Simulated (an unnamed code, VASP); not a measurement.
## Al in VASP and in the unnamed code

POSCAR

```
Al
1.0
    3.1049080000      0.0000000000      0.0000000000
    1.5524490000      2.6889300000      0.0000000000
    0.0000000000      0.0000000000      5.0408960000
Al
2
Direct
    0.6666600000      0.6666700000      0.2500000000
    0.3333300000      0.3333300000      0.7500000000
```

Contents of INCAR.step1:

```
  PREC = Accurate
  ENCUT = 550
  ISMEAR = 1
  SIGMA = 0.0125
  LREAL = False
  LASPH = True
  NELM = 120
  NBANDS = 10
  GGA = PE
  ALGO = Normal
  EDIFF = 1E-5
  LWAVE = True
  LCHARG = False
  GGA_COMPAT = False
```

INCAR.step2

```
  PREC = Accurate
  ENCUT = 550
  EDIFF = 1E-6
  ISMEAR = 1
  SIGMA = 0.0125
  LREAL = False
  LASPH = True
  NELM = 120
  ALGO = Normal
  ISIF = 2
  LWAVE = False
  LCHARG = True
  METAGGA = R2SCAN
  LMIXTAU = True
  LELF = True
  LVHAR = True
  NBANDS = 10
  ISTART = 1
  GGA_COMPAT = False
```

Contents of KPOINTS:

```
Automatic mesh
0
Gamma
  9 9 5
```

Input for the unnamed code:

```yaml
crystal:
  lattice:
    - [3.104908, 0.0, 0.0]
    - [1.552449, 2.68893, 0.0]
    - [0.0, 0.0, 5.040896]
  atoms:
    - { symbol: Al, position: [0.66666, 0.66667, 0.25] }
    - { symbol: Al, position: [0.33333, 0.33333, 0.75] }
  symmetry: { tolerance: 0.0003 }
kpoints:
  mp_grid: { grid: [9, 9, 5], shift: [0, 0, 0] }
magnetization:
  spin_polarized: false
scf:
  occupations: { method: cold, width: 0.0125 }
  lower_state_search: "off"
  max_iter: 200
hamiltonian:
  pseudopotentials: { kind: paw }
  xc: r2scan
basis:
  ecutwfc: 500
  fft_grid_basis: typed
output:
  forces: true
  stress: true
  eigenvalues: true
  bader: true
  populations: true
  elf: true
  write_potential: true
  volumetric_format: npy
  dos:
    e_range: [-12, 8]
    de: 0.05
    projected: { site_lists: { Al: [Al] } }
checkpoint:
  read: saved_state
```

Alike in both runs: task single point; functional r2SCAN; k mesh 9 × 9 × 5; no spin polarisation.

|  | VASP | unnamed code |
| --- | --- | --- |
| version | VASP 6.6.1 | unnamed code |
| potentials or method | VASP PAW PBE potentials, release 64 (Al), cutoff 550 eV | PAW plane waves |
| occupations | methfessel-paxton of order 1, width 0.0125 eV | cold, width 0.0125 eV |
| valence electrons in the cell | 6 | 6 |

VASP gave:

```
pressure (GPa)                                                : -12.6
traceless stress, the component that is largest in VASP (GPa) : 1.37
```

Estimate the unnamed code's values.

pressure (GPa): -12.5; traceless stress, the component that is largest in VASP (GPa): 1.38.

VASP's potentials were made for PBE, not for r2SCAN. The unnamed code's warnings: structure snapped to symmetry.
